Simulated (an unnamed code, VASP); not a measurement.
This is a calculation of Rh for the unnamed code.

The input input.yaml:

```yaml
crystal:
  lattice:
    - [2.7309790422, 0.0, 0.0]
    - [-1.3654895211, 2.3650972278, 0.0]
    - [0.0, 0.0, 4.428489]
  atoms:
    - { symbol: Rh, position: [0.3333333333, 0.6666666667, 0.25] }
    - { symbol: Rh, position: [0.6666666667, 0.3333333333, 0.75] }
hamiltonian:
  xc: pbe0
  pseudopotentials: { kind: paw }
kpoints:
  mp_grid: { grid: [6, 6, 4] }
scf:
  occupations: { method: fermi_dirac, width: 0.05 }
output:
  forces: true
  stress: true
  eigenvalues: true
```

Potentials or basis: unnamed-code PAW.

Run with:

```console
$ dft run input.yaml --threads 2 --pin off --max-ram 5632MiB --backend cpu --events-out ev --progress --plain --runs-dir out
```

**Question.** Set up the same calculation for VASP 6.6.1. Potentials there: VASP PAW PBE potentials, release 64 (Rh_pv).

**Answer.** As run (the cutoff follows the program's own potentials):

The input POSCAR:

```
Rh
1.0
    2.7309790422      0.0000000000      0.0000000000
   -1.3654895211      2.3650972278      0.0000000000
    0.0000000000      0.0000000000      4.4284890000
Rh
2
Direct
    0.3333333333      0.6666666667      0.2500000000
    0.6666666667      0.3333333333      0.7500000000
```

Contents of INCAR.step1:

```
SYSTEM = Rh
PREC     = Accurate       ! precision mode
ENCUT    = 520            ! plane-wave cutoff, eV
EDIFF    = 1E-5           ! SCF threshold, eV
ISMEAR   = -1             ! smearing method
SIGMA    = 0.05           ! smearing width, eV
LREAL    = .False.        ! projectors in reciprocal space
LASPH    = .True.         ! aspherical terms in the spheres
NELM     = 80             ! most SCF steps
ALGO     = Normal         ! electronic algorithm
ISIF     = 2              ! what is computed and relaxed
LWAVE    = .True.         ! write WAVECAR
LCHARG   = .False.        ! write CHGCAR
GGA      = PE             ! functional
NBANDS   = 22             ! bands
```

The input INCAR.step2:

```
SYSTEM = Rh
PREC     = Accurate       ! precision mode
ENCUT    = 520            ! plane-wave cutoff, eV
EDIFF    = 1E-6           ! SCF threshold, eV
ISMEAR   = -1             ! smearing method
SIGMA    = 0.05           ! smearing width, eV
LREAL    = .False.        ! projectors in reciprocal space
LASPH    = .True.         ! aspherical terms in the spheres
NELM     = 80             ! most SCF steps
ALGO     = Normal         ! electronic algorithm
ISIF     = 2              ! what is computed and relaxed
LWAVE    = .False.        ! write WAVECAR
LCHARG   = .False.        ! write CHGCAR
GGA      = PE             ! functional
LHFCALC  = .True.         ! exact exchange
AEXX     = 0.25           ! exact-exchange fraction
PRECFOCK = Normal       
ISTART   = 1            
NBANDS   = 22             ! bands
```

KPOINTS

```
Automatic mesh
0
Gamma
  6 6 4
  0 0 0
```

Potentials or basis: VASP PAW PBE potentials, release 64 (Rh_pv).

Run with:

```sh
$ cat potpaw_PBE.64/Rh_pv/POTCAR > POTCAR
$ cp INCAR.step1 INCAR
$ mpirun -np 1 vasp_std > vasp.out
$ cp INCAR.step2 INCAR
$ mpirun -np 1 vasp_std > vasp.out
```

Both were run:

|  | VASP | unnamed code | unnamed code less VASP |
| --- | --- | --- | --- |
| gap on the k mesh at the Fermi level (eV) | none | none | - |
| pressure (GPa) | -14.6 | -14.8 | -0.19 |
| traceless stress, the component that is largest in VASP (GPa) | -5.21 | -5.16 | +0.055 |

A gap of «none» marks a metal or a gap that the smearing closes. VASP's potentials hold 30 valence electrons a cell and the unnamed code's 34, so a difference there can come from the potentials and not from the codes.

The k mesh is coarse, so the values compare programs but aren't converged.

How long it took:

|  | unnamed code | VASP |
| --- | --- | --- |
| wall time | 68 s | not given |
| run on | 2 threads | 1 core |
| processor | AMD EPYC (Zen 3) | Intel Xeon Platinum 8259CL (Skylake/Cascade Lake) |
| launch command | `dft run input.yaml --threads 2 --pin off --max-ram 5632MiB --backend cpu --events-out ev --progress --plain --runs-dir out` | `mpirun -np 1 vasp_std > vasp.out` |

Each run was timed once on a shared host, so it is rough. A time includes anything else that the run computed. The unnamed code was a development build. These times show the scale of the cost.
